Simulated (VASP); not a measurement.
# CdTe (F-43m) in VASP: notebook

The runs below take CdTe through single point, with LDA.

Program: VASP 6.6.1. These are calculated values, not measurements. Logs are shortened: lines on timing, memory, paths and dates and some standing lists are left out, and cuts for length are marked.

## (1) The cell of the first run

Symmetry: F-43m, No. 216, cubic system. The conventional cell has a = 6.409 Å, b = 6.409 Å, c = 6.409 Å, α = 90.00°, β = 90.00°, γ = 90.00°. Within 3.7 Å of Cd (site symmetry -43m) lie 4 Te at 2.78 Å. Te (site symmetry -43m) has 4 Cd at 2.78 Å within 3.7 Å.

## (2) Single point, LDA

The input, INCAR:

```
SYSTEM = CdTe
ALGO = Normal
EDIFF = 1E-6
ENCUT = 500
GGA_COMPAT = .False.
ISIF = 2
ISMEAR = 0
LASPH = .True.
LCHARG = .True.
LELF = .True.
LREAL = .False.
LVHAR = .True.
LWAVE = .False.
NBANDS = 16
NELM = 120
PREC = Accurate
SIGMA = 0.02
```

The input, KPOINTS:

```
k-points
0
Gamma
  8 8 8
  0 0 0
```

The input, POSCAR:

```
CdTe
1.0
    0.0000000000      3.2043329265      3.2043329265
    3.2043329265      0.0000000000      3.2043329265
    3.2043329265      3.2043329265      0.0000000000
Cd Te
1 1
Direct
    0.0000000000      0.0000000000      0.0000000000
    0.2500000000      0.2500000000      0.2500000000
```

Potentials or basis: VASP PAW LDA potentials, release 64 (Cd, Te).

The run is started by

```bash
$ cat potpaw_LDA.64/Cd/POTCAR potpaw_LDA.64/Te/POTCAR > POTCAR
$ mpirun -np 1 vasp_std > vasp.out
```

OUTCAR:

```text
SYSTEM = CdTe
   EDIFF = 1E-6
   ENCUT = 500
   ISIF = 2
   ISMEAR = 0
   LASPH = .True.
   LREAL = .False.
   NELM = 120
   PREC = Accurate

 ion  position               nearest neighbor table
   1  0.000  0.000  0.000-   2 2.78   2 2.78   2 2.78   2 2.78
   2  0.250  0.250  0.250-   1 2.78   1 2.78   1 2.78   1 2.78

  LATTYP: Found a face centered cubic cell.
 ALAT       =     6.4086658530

  Lattice vectors:

 A1 = (   0.0000000000,   3.2043329265,   3.2043329265)
 A2 = (   3.2043329265,   0.0000000000,   3.2043329265)
 A3 = (   3.2043329265,   3.2043329265,   0.0000000000)

Analysis of symmetry for initial positions (statically):
=====================================================================
 Subroutine PRICEL returns:
 Original cell was already a primitive cell.

 Routine SETGRP: Setting up the symmetry group for a
 face centered cubic supercell.

 Subroutine GETGRP returns: Found 24 space group operations
 (whereof 24 operations were pure point group operations)
 out of a pool of 48 trial point group operations.

The static configuration has the point symmetry T_d .

Analysis of symmetry for dynamics (positions and initial velocities):
=====================================================================
 Subroutine PRICEL returns:
 Original cell was already a primitive cell.

 Routine SETGRP: Setting up the symmetry group for a
 face centered cubic supercell.

 Subroutine GETGRP returns: Found 24 space group operations
 (whereof 24 operations were pure point group operations)
 out of a pool of 48 trial point group operations.

The dynamic configuration has the point symmetry T_d .

 Subroutine INISYM returns: Found 24 space group operations
 (whereof 24 operations are pure point group operations),
 and found     1 'primitive' translations

----------------------------------------------------------------------------------------

                                     Primitive cell

  volume of cell :      65.8026

  direct lattice vectors                    reciprocal lattice vectors
     0.000000000  3.204332926  3.204332926    -0.156038717  0.156038717  0.156038717
     3.204332926  0.000000000  3.204332926     0.156038717 -0.156038717  0.156038717
     3.204332926  3.204332926  0.000000000     0.156038717  0.156038717 -0.156038717

  length of vectors
     4.531611083  4.531611083  4.531611083     0.270266986  0.270266986  0.270266986

  position of ions in fractional coordinates (direct lattice)
     0.000000000  0.000000000  0.000000000
     0.250000000  0.250000000  0.250000000

  ion indices of the primitive-cell ions
   primitive index   ion index
                 1           1
                 2           2

----------------------------------------------------------------------------------------

 KPOINTS: k-points

Automatic generation of k-mesh.
 Grid dimensions read from file:
 generate k-points for:    8    8    8

 Generating k-lattice:

  Cartesian coordinates                     Fractional coordinates (reciprocal lattice)
    -0.019504840  0.019504840  0.019504840     0.125000000  0.000000000  0.000000000
     0.019504840 -0.019504840  0.019504840     0.000000000  0.125000000  0.000000000
     0.019504840  0.019504840 -0.019504840     0.000000000  0.000000000  0.125000000

  Length of vectors
     0.033783373  0.033783373  0.033783373

  Shift w.r.t. Gamma in fractional coordinates (k-lattice)
     0.000000000  0.000000000  0.000000000

 Subroutine IBZKPT returns following result:
 ===========================================

 Found     29 irreducible k-points:

 Following reciprocal coordinates:
            Coordinates               Weight
  0.000000  0.000000  0.000000      1.000000
  0.125000  0.000000  0.000000      8.000000
  0.250000  0.000000  0.000000      8.000000
  0.375000  0.000000  0.000000      8.000000
  0.500000  0.000000  0.000000      4.000000
  0.125000  0.125000  0.000000      6.000000
[... 16 lines left out ...]
  0.500000  0.250000  0.125000     48.000000
 -0.375000  0.250000  0.125000     24.000000
 [... further k-points ...]
   k-points           NKPTS =     29   k-points in BZ     NKDIM =     29   number of bands    NBANDS=     16
   number of dos      NEDOS =    301   number of ions     NIONS =      2
   total plane-waves  NPLWV =  46656
   dimension x,y,z NGX =    36 NGY =   36 NGZ =   36
   dimension x,y,z NGXF=    72 NGYF=   72 NGZF=   72
   ions per type =               1   1
   NGX,Y,Z   is equivalent  to a cutoff of  13.21, 13.21, 13.21 a.u.
   NGXF,Y,Z  is equivalent  to a cutoff of  26.41, 26.41, 26.41 a.u.
 SYSTEM =  CdTe
   PREC   = accura    normal or accurate (medium, high low for compatibility)
   ISTART =      0    job   : 0-new  1-cont  2-samecut
   ICHARG =      2    charge: 1-file 2-atom 10-const
   ISPIN  =      1    spin polarized calculation?
   LNONCOLLINEAR =      F non collinear calculations
   LSORBIT =      F    spin-orbit coupling
   LASPH  =      T    aspherical Exc in radial PAW
   ENCUT  =  500.0 eV  36.75 Ry    6.06 a.u.   8.26  8.26  8.26*2*pi/ulx,y,z
   NELM   =    120;   NELMIN=  2; NELMDL= -5     # of ELM steps
   EDIFF  = 0.1E-05   stopping-criterion for ELM
   LREAL  =      F    real-space projection
   EDIFFG = 0.1E-04   stopping-criterion for IOM
   NSW    =      0    number of steps for IOM
   IBRION =     -1    ionic relax: 0-MD 1-quasi-New 2-CG
   NFREE  =      0    steps in history (QN), initial steepest desc. (CG)
   ISIF   =      2    stress and relaxation
   ISYM   =      2    0-nonsym 1-usesym 2-fastsym
   POTIM  = 0.5000    time-step for ionic-motion
   TEBEG  =    0.0;   TEEND  =   0.0 temperature during run
   PSTRESS=    0.0 pullay stress
   NELECT =      18.0000    total number of electrons
   NUPDOWN=      -1.0000    fix difference up-down
   EMIN   =  10.00;   EMAX   =-10.00  energy-range for DOS
   EFERMI =   0.00;   METHOD = LEGACY
   ISMEAR =     0;   SIGMA  =   0.02  broadening in eV -4-tet -1-fermi 0-gaus
   EFERMI_NEDOS =   21; number of points for ismear=-14 and -15
   IALGO  =     38    algorithm
   IMIX   =      4    mixing-type and parameters
     AMIX     =   0.40;   BMIX     =  1.00
     AMIX_MAG =   1.60;   BMIX_MAG =  1.00
  volume/ion in A,a.u.               =      32.90       222.03
  Fermi-wavevector in a.u.,A,eV,Ry     =   1.062718  2.008246 15.366005  1.129370
  Thomas-Fermi vector in A             =   2.198178
   LORBIT       =      0    0 simple, 1 ext, 2 COOP (PROOUT), +10 PAW based schemes
   GGA     = CA    functional components
   LHFCALC =     F    Hartree Fock is set to
   AEXX    =    0.0000 exact exchange contribution
   IVDW    =     0    specifies the selected vdW correction
   LEPSILON=     F    determine dielectric tensor
   LRPA    =     F    only Hartree local field effects (RPA)
 non-spin polarized calculation
 Gauss-broadening in eV      SIGMA  =   0.02
  energy-cutoff  :      500.00
  volume of cell :       65.80
 maximum number of plane-waves:      1700
 NGX is ok and might be reduce to    36

 number of electron      17.9999996 magnetization

 Free energy of the ion-electron system (eV)
  ---------------------------------------------------
  ext. energy  EPLUGINS =         0.00000000
  ---------------------------------------------------
  free energy    TOTEN  =        -6.05082780 eV

  energy without entropy =       -6.05082780  energy(sigma->0) =       -6.05082780

 E-fermi :   2.6052     XC(G=0):  -9.0925

 val. band max:        2.4720259470   @ k =   0.0000   0.0000   0.0000
 cond. band min:       3.1273374748   @ k =   0.0000   0.0000   0.0000
 fundamental gap:      0.6553115279
 Fermi energy:         2.6051862601

 k-point     1 :       0.0000    0.0000    0.0000
  band No.  band energies     occupation
      1      -8.9672      2.00000
      2      -5.9422      2.00000
      3      -5.9422      2.00000
      4      -5.9422      2.00000
      5      -5.6522      2.00000
      6      -5.6522      2.00000
[... 8 lines left out ...]
     15      11.8666      0.00000
     16      11.8666      0.00000

 k-point     2 :       0.1250    0.0000    0.0000
  band No.  band energies     occupation
      1      -8.9033      2.00000
      2      -5.9298      2.00000
      3      -5.9298      2.00000
      4      -5.8963      2.00000
      5      -5.6533      2.00000
      6      -5.6533      2.00000
[... 8 lines left out ...]
     15      11.0731      0.00000
     16      11.0731      0.00000

 k-point     3 :       0.2500    0.0000    0.0000
  band No.  band energies     occupation
      1      -8.7478      2.00000
      2      -5.9024      2.00000
      3      -5.9024      2.00000
      4      -5.7374      2.00000
      5      -5.6530      2.00000
      6      -5.6530      2.00000
[... 8 lines left out ...]
     15      10.8638      0.00000
     16      10.8638      0.00000

 k-point     4 :       0.3750    0.0000    0.0000
  band No.  band energies     occupation
      1      -8.5930      2.00000
      2      -5.8797      2.00000
      3      -5.8797      2.00000
      4      -5.6471      2.00000
      5      -5.6471      2.00000
      6      -5.4617      2.00000
[... 8 lines left out ...]
     15      11.6891      0.00000
     16      11.6891      0.00000
[... 324 lines left out ...]
 k-point    22 :       0.3750    0.2500    0.1250
  band No.  band energies     occupation
      1      -8.6339      2.00000
      2      -5.8716      2.00000
      3      -5.8584      2.00000
      4      -5.7131      2.00000
      5      -5.6427      2.00000
      6      -5.5738      2.00000
[... 8 lines left out ...]
     15      12.2448      0.00000
     16      12.8298      0.00000

 k-point    23 :       0.5000    0.2500    0.1250
  band No.  band energies     occupation
      1      -8.5129      2.00000
      2      -5.8501      2.00000
      3      -5.8386      2.00000
      4      -5.6856      2.00000
      5      -5.6421      2.00000
      6      -5.3323      2.00000
[... 8 lines left out ...]
     15      12.3956      0.00000
     16      13.1034      0.00000

 k-point    24 :      -0.3750    0.2500    0.1250
  band No.  band energies     occupation
      1      -8.4641      2.00000
      2      -5.8449      2.00000
      3      -5.8302      2.00000
      4      -5.6713      2.00000
      5      -5.6470      2.00000
      6      -5.1759      2.00000
[... 8 lines left out ...]
     15      12.4860      0.00000
     16      13.0630      0.00000

 [... further k-points ...]

------------------------ aborting loop because EDIFF is reached ----------------------------------------

  FORCE on cell =-STRESS in cart. coord.  units (eV):
  Direction    XX          YY          ZZ          XY          YZ          ZX
  --------------------------------------------------------------------------------------
  -------------------------------------------------------------------------------------
  Total        0.1104228      0.1104228      0.1104228      0.0000000      0.0000000      0.0000000
  in kB        2.6886006      2.6886006      2.6886006      0.0000000      0.0000000      0.0000000
  external PRESSURE =       2.6886006 kB  Pullay stress =       0.0000000 kB

 VOLUME and BASIS-vectors are now :
 -----------------------------------------------------------------------------
  energy-cutoff  :      500.00
  volume of cell :       65.80
      direct lattice vectors                 reciprocal lattice vectors
     0.000000000  3.204332926  3.204332926    -0.156038717  0.156038717  0.156038717
     3.204332926  0.000000000  3.204332926     0.156038717 -0.156038717  0.156038717
     3.204332926  3.204332926  0.000000000     0.156038717  0.156038717 -0.156038717

 POSITION                                       TOTAL-FORCE (eV/Angst)
 -----------------------------------------------------------------------------------
      0.00000      0.00000      0.00000         0.000000      0.000000      0.000000
      1.60217      1.60217      1.60217        -0.000000     -0.000000     -0.000000
 -----------------------------------------------------------------------------------
    total drift:                                0.000000      0.000000      0.000000

  FREE ENERGIE OF THE ION-ELECTRON SYSTEM (eV)
  ---------------------------------------------------
  free  energy   TOTEN  =        -6.0508278041 eV

  energy  without entropy=       -6.0508278041  energy(sigma->0) =       -6.05082780
```

Wall time 35 s (1 thread of Intel Xeon 8481C, shared host); peak memory 0.18 GiB.

What came out:

| Quantity | Value |
| --- | --- |
| Free energy | -6.0508 eV |
| Pressure | 0.3 GPa |
| Band gap on the k mesh | 0.66 eV |

Caveat: semilocal functionals underestimate gaps, and a narrow one can read as zero; spin-orbit coupling is left out, which moves the levels of the heavy elements.

## (3) Single point, LDA

The input, INCAR:

```
PREC = Accurate
ENCUT = 500
EDIFF = 1E-6
ISMEAR = 0
SIGMA = 0.02
LREAL = False
LASPH = True
NELM = 120
ALGO = Normal
ISIF = 2
LWAVE = False
LCHARG = False
NBANDS = 16
GGA_COMPAT = False
```

The input, KPOINTS:

```
Automatic mesh
0
Gamma
  10 10 10
```

POSCAR is that of step 2.

Potentials or basis: VASP PAW LDA potentials, release 64 (Cd, Te).

The run is started by

```bash
$ cat potpaw_LDA.64/Cd/POTCAR potpaw_LDA.64/Te/POTCAR > POTCAR
$ mpirun -np 1 vasp_std > vasp.out
```

OUTCAR:

```text
PREC = Accurate
   ENCUT = 500
   EDIFF = 1E-6
   ISMEAR = 0
   LREAL = False
   LASPH = True
   NELM = 120
   ISIF = 2

 ion  position               nearest neighbor table
   1  0.000  0.000  0.000-   2 2.78   2 2.78   2 2.78   2 2.78
   2  0.250  0.250  0.250-   1 2.78   1 2.78   1 2.78   1 2.78

  LATTYP: Found a face centered cubic cell.
 ALAT       =     6.4086658530

  Lattice vectors:

 A1 = (   0.0000000000,   3.2043329265,   3.2043329265)
 A2 = (   3.2043329265,   0.0000000000,   3.2043329265)
[... 643 lines left out ...]

  FORCE on cell =-STRESS in cart. coord.  units (eV):
  Direction    XX          YY          ZZ          XY          YZ          ZX
  --------------------------------------------------------------------------------------
  -------------------------------------------------------------------------------------
  Total        0.1097765      0.1097765      0.1097765      0.0000000      0.0000000      0.0000000
  in kB        2.6728642      2.6728642      2.6728642      0.0000000      0.0000000      0.0000000
  external PRESSURE =       2.6728642 kB  Pullay stress =       0.0000000 kB

 VOLUME and BASIS-vectors are now :
 -----------------------------------------------------------------------------
  energy-cutoff  :      500.00
  volume of cell :       65.80
      direct lattice vectors                 reciprocal lattice vectors
     0.000000000  3.204332926  3.204332926    -0.156038717  0.156038717  0.156038717
     3.204332926  0.000000000  3.204332926     0.156038717 -0.156038717  0.156038717
     3.204332926  3.204332926  0.000000000     0.156038717  0.156038717 -0.156038717

 POSITION                                       TOTAL-FORCE (eV/Angst)
 -----------------------------------------------------------------------------------
      0.00000      0.00000      0.00000         0.000000     -0.000000     -0.000000
      1.60217      1.60217      1.60217        -0.000000      0.000000      0.000000
 -----------------------------------------------------------------------------------
    total drift:                                0.000000      0.000000      0.000000

  FREE ENERGIE OF THE ION-ELECTRON SYSTEM (eV)
  ---------------------------------------------------
  free  energy   TOTEN  =        -6.0518354700 eV

  energy  without entropy=       -6.0518354700  energy(sigma->0) =       -6.05183547
```

stdout:

```text
POSCAR found type information on POSCAR CdTe
 POSCAR found :  2 types and       2 ions
 scaLAPACK will be used
 LDA part: xc-table for (Slater(with rela. corr.)+CA(PZ))
 , standard interpolation
 POSCAR, INCAR and KPOINTS ok, starting setup
 FFT: planning ... GRIDC
 FFT: planning ... GRID_SOFT
 FFT: planning ... GRID
 WAVECAR not read
 entering main loop
```

Run time: 34 s. Hardware: 1 thread of Intel Xeon 8481C, shared host; peak memory 0.2 GiB.

What came out:

```yaml
Free_energy: -6.0518 eV
Pressure: 0.3 GPa
Band_gap_on_the_k_mesh: 0.66 eV
```

Levels at points of the mesh, in eV from the valence-band top:
| k point | band 6 | band 7 | band 8 | band 9 | band 10 | band 11 | band 12 | band 13 |
| --- | --- | --- | --- | --- | --- | --- | --- | --- |
| (0.00, 0.00, 0.00) | -8.12 | 0.00 | 0.00 | 0.00 | 0.66 | 4.48 | 4.48 | 4.48 |
| (0.50, 0.00, 0.00) | -7.75 | -4.70 | -0.84 | -0.84 | 1.69 | 5.08 | 5.08 | 6.88 |
| (0.50, 0.50, 0.00) | -7.60 | -4.54 | -2.01 | -2.01 | 2.37 | 2.54 | 8.83 | 9.16 |

Caveat: semilocal functionals underestimate gaps, and a narrow one can read as zero; spin-orbit coupling is left out, which moves the levels of the heavy elements.
